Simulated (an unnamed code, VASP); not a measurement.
**Two plane-wave programs on Ta2N**

File INCAR:

```
  PREC = Accurate
  ENCUT = 520
  EDIFF = 1E-6
  ISMEAR = 0
  SIGMA = 0.15
  LREAL = F
  LASPH = T
  NELM = 60
  ALGO = Normal
  ISIF = 2
  LWAVE = F
  LCHARG = F
  GGA = CA
  NBANDS = 50
```

The input KPOINTS:

```
Automatic mesh
0
Gamma
  9 9 8
```

The input POSCAR:

```
Ta2N
1.0
    5.3763138840      0.0000000000      0.0000000000
   -2.6881569420      4.6560244023      0.0000000000
    0.0000000000      0.0000000000      4.6193288891
Ta N
6 3
Direct
    0.6310702833      0.6310702833      0.7526041962
    0.0000000000      0.3689297167      0.7526041962
    0.3689297167      0.0000000000      0.7526041962
    0.3689297167      0.3689297167      0.2473958038
    0.0000000000      0.6310702833      0.2473958038
    0.6310702833      0.0000000000      0.2473958038
    0.6666666667      0.3333333333      0.5000000000
    0.3333333333      0.6666666667      0.5000000000
    0.0000000000      0.0000000000      0.0000000000
```

Input for the unnamed code:

```yaml
crystal:
  lattice:
    - [5.376313884, 0.0, 0.0]
    - [-2.688156942, 4.6560244023, 0.0]
    - [0.0, 0.0, 4.6193288891]
  atoms:
    - { symbol: Ta, position: [0.6310702833, 0.6310702833, 0.7526041962] }
    - { symbol: Ta, position: [0.0, 0.3689297167, 0.7526041962] }
    - { symbol: Ta, position: [0.3689297167, 0.0, 0.7526041962] }
    - { symbol: Ta, position: [0.3689297167, 0.3689297167, 0.2473958038] }
    - { symbol: Ta, position: [0.0, 0.6310702833, 0.2473958038] }
    - { symbol: Ta, position: [0.6310702833, 0.0, 0.2473958038] }
    - { symbol: "N", position: [0.6666666667, 0.3333333333, 0.5] }
    - { symbol: "N", position: [0.3333333333, 0.6666666667, 0.5] }
    - { symbol: "N", position: [0.0, 0.0, 0.0] }
basis:
  ecutwfc: 520.0
kpoints:
  mp_grid: { grid: [9, 9, 8] }
hamiltonian:
  xc: lda
  pseudopotentials: { kind: paw, paw: { folder: soft_1 } }
scf:
  occupations: { method: gaussian, width: 0.15 }
output:
  forces: true
  stress: true
  eigenvalues: true
```

Alike in both runs: task single point; functional LDA; k mesh 9 × 9 × 8; occupations gaussian, width 0.15 eV; no spin polarisation.

```csv
,VASP,unnamed code
version,VASP 6.6.1,unnamed code
potentials or method,"VASP PAW LDA potentials, release 64 (Ta_pv, N), cutoff 520 eV","scalar-relativistic, plane waves, PAW"
valence electrons in the cell,81,93
```

The unnamed code gave:

| Property | Result |
| --- | --- |
| gap on the k mesh at the Fermi level (eV) | none |
| pressure (GPa) | 11.5 |
| traceless stress, the component that is largest in VASP (GPa) | 15.75 |
| rms of the force components (eV/Å) | 2.259 |

What did VASP give for the same quantities?

gap on the k mesh at the Fermi level (eV): none; pressure (GPa): 13.2; traceless stress, the component that is largest in VASP (GPa): 15.76; rms of the force components (eV/Å): 2.282.

LDA's correlation is that of Perdew and Zunger in VASP and of Perdew and Wang (1992) in the unnamed code. Atom by atom the forces differ by 0.025 eV/Å (rms over components). A gap of «none» marks a metal or a gap that the smearing closes. VASP's potentials hold 81 valence electrons a cell and the unnamed code's 93, so a difference there can come from the potentials and not from the codes.

Neither program's run includes spin-orbit coupling.

Run times:

- unnamed code: 8.1 s of wall time on 4 threads of an AMD EPYC 7R43 (Zen 3), started by `dft run input.yaml --threads 4 --pin off --max-ram 8192MiB --backend cpu --events-out ev --progress --plain --runs-dir out`.

Each time is that of a single run on a shared host, so it is rough. A run may also have computed things that aren't shown. The unnamed code was a development build. These times show the scale of the cost.
